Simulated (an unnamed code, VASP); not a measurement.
# One calculation of Na, two programs

```
Na
1.0
    -2.15658    2.15658    1.99032
     2.15658   -2.15658    1.99032
     2.15658    2.15658   -1.99032
Na
1
Direct
  0.00000 0.00000 0.00000
```

Alike in both runs: functional PBE; k mesh 8 × 8 × 8; occupations gaussian, width 0.1 eV; no spin polarisation.

The unnamed code relaxed the structure, and its values are those at the end. VASP's run is a single point on that final structure, the one shown.

```csv
,VASP,unnamed code
version,VASP 6.6.1,unnamed code
potentials or method,"VASP PAW PBE potentials, release 64 (Na_pv)","scalar-relativistic, plane waves, PAW"
plane-wave cutoff (eV),500,420
valence electrons in the cell,7,9
```

|  | VASP | unnamed code | unnamed code less VASP |
| --- | --- | --- | --- |
| gap on the k mesh at the Fermi level (eV) | none | none | - |
| pressure (GPa) | 0.0 | 0.0 | +0.05 |

A gap of «none» marks a metal or a gap that the smearing closes. VASP's potentials hold 7 valence electrons a cell and the unnamed code's 9, so a difference there can come from the potentials and not from the codes.

Cost of the runs:

|  | unnamed code | VASP |
| --- | --- | --- |
| wall time | 14 s | not given |
| run on | 1 thread | 1 core |
| processor | not recorded | Intel Xeon 8259CL |
| launch command | `dft run input.yaml --threads 1 --pin off --max-ram 1331MiB --backend cpu --events-out ev --progress --plain --runs-dir out` | `mpirun -np 1 vasp_std > vasp.out` |

Each time is that of a single run on a host shared with other jobs, which can slow it. The unnamed code's time covers its whole relaxation, of 9 steps. The unnamed code was a development build.
